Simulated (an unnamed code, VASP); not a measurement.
# Fe2Ge in VASP and in the unnamed code

```
Ge Fe
1.0
     4.10513    0.00000    0.00000
    -2.05256    3.55515    0.00000
     0.00000    0.00000    4.97514
Ge Fe
2 4
Cartesian
  0.0000 2.3701 3.7314
  2.0526 1.1850 1.2438
  0.0000 2.3701 1.2438
  2.0526 1.1850 3.7314
  0.0000 0.0000 2.4876
  0.0000 0.0000 0.0000
```

Change from the starting cell: volume scaled by 0.98.

Alike in both runs: task single point; functional PBEsol; k mesh 8 × 8 × 6; occupations fermi-dirac, width 0.05 eV; collinear spin.

|  | VASP | unnamed code |
| --- | --- | --- |
| version | VASP 6.6.1 | unnamed code |
| potentials or method | VASP PAW PBE potentials, release 64 (Ge_d, Fe), cutoff 520 eV | all-electron LAPW, scalar-relativistic |

VASP gave:

```
gap on the k mesh at the Fermi level (eV)                     : none
pressure (GPa)                                                : -6.0
traceless stress, the component that is largest in VASP (GPa) : 0.08
net moment per atom (μB)                                      : 1.23
size of the moment on the site where the two differ most (μB) : 2.34
```

Task: Estimate the unnamed code's values.

Result: gap on the k mesh at the Fermi level (eV): none; pressure (GPa): -6.3; traceless stress, the component that is largest in VASP (GPa): 0.22; net moment per atom (μB): 1.22; size of the moment on the site where the two differ most (μB): 2.37.

VASP's potentials were made for PBE, not for PBEsol. Site moments also hang on the region over which each program counts them. A gap of «none» marks a metal or a gap that the smearing closes. The unnamed code ran all-electron here, and VASP with PAW potentials.

Cost of the runs:

- unnamed code: 52 s of wall time on 4 threads of an Arm Neoverse V2, started by `dft run input.yaml --threads 4 --pin off --max-ram 14336MiB --backend cpu --events-out ev --progress --plain --runs-dir out`.

Each run was timed once on a shared host, so it is rough. A run may also have computed things that aren't shown. The unnamed code was a development build.
